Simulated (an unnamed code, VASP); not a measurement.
One calculation of LiGe2As3, two programs

```
Li Ge As
1.0
     3.73976    0.00000    0.00000
    -1.86988    3.23873    0.00000
     0.00000    0.00000    9.90337
Li Ge As
1 2 3
Direct
  0.00000 0.00000 0.00000
  0.33333 0.66667 0.32631
  0.66667 0.33333 0.67369
  0.66667 0.33333 0.18723
  0.00000 0.00000 0.50000
  0.33333 0.66667 0.81277
```

Alike in both runs: functional PBE; k mesh 12 × 12 × 4; occupations gaussian, width 0.1 eV; no spin polarisation.

The unnamed code relaxed the structure, and its values are those at the end. VASP's run is a single point on that final structure, the one shown.

```csv
,VASP,unnamed code
version,VASP 6.6.1,unnamed code
potentials or method,"VASP PAW PBE potentials, release 64 (Li_sv, Ge_d, As)","scalar-relativistic, plane waves, PAW"
plane-wave cutoff (eV),520,420
valence electrons in the cell,46,76
```

|  | VASP | unnamed code | unnamed code less VASP |
| --- | --- | --- | --- |
| gap on the k mesh at the Fermi level (eV) | none | none | - |
| rms of the force components (eV/Å) | 0.008 | 0.001 | -0.0068 |

A gap of «none» marks a metal or a gap that the smearing closes. VASP's potentials hold 46 valence electrons a cell and the unnamed code's 76, so a difference there can come from the potentials and not from the codes.

Noted on VASP's run: the cutoff is under 1.25 times that of the potentials, so the pressure is a little rough.

Run times:

- unnamed code: 151 s of wall time on 1 thread of an Arm Neoverse V2, started by `dft run input.yaml --threads 1 --pin off --max-ram 2048MiB --backend cpu --events-out ev --progress --plain --runs-dir out`.

Each run was timed once on a shared host, so it is rough. The unnamed code's time covers its whole relaxation, of 6 steps. The unnamed code was a development build.
